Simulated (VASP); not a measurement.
Here is a VASP 6.6.1 calculation.

Contents of INCAR:

```
PREC = Accurate
ENCUT = 600
EDIFF = 1E-6
ISMEAR = 0
SIGMA = 0.02
LREAL = False
LASPH = True
NELM = 120
ALGO = Normal
ISIF = 2
LWAVE = False
LCHARG = True
GGA = PS
LELF = True
LVHAR = True
NBANDS = 11
GGA_COMPAT = False
```

The input KPOINTS:

```
Automatic mesh
0
Gamma
  6 6 6
```

File POSCAR:

```
MgS
1.0
    0.0000000000      2.5652979412      2.5652979412
    2.5652979412      0.0000000000      2.5652979412
    2.5652979412      2.5652979412      0.0000000000
Mg S
1 1
Direct
    0.0000000000      0.0000000000      0.0000000000
    0.5000000000      0.5000000000      0.5000000000
```

Potentials or basis: VASP PAW PBE potentials, release 64 (Mg, S).

The run is started by

```sh
$ cat potpaw_PBE.64/Mg/POTCAR potpaw_PBE.64/S/POTCAR > POTCAR
$ mpirun -np 1 vasp_std > vasp.out
```

Task: Predict the pressure.

Result: 2.3 GPa.

Task: What does it give for the band gap on the k mesh?

Result: 2.79 eV (least direct gap 3.93 eV).

Caveat: the cell differs from its parent crystal (strained cell); the PAW data sets were made with another functional, which shifts forces and pressure a little. A k mesh can miss the band edges.

Cost: the PBEsol single point behind this (2 atoms in its input) took 12 s of wall time on one MPI rank of Intel Xeon (Emerald Rapids). The host was shared with other jobs, which can slow a run.
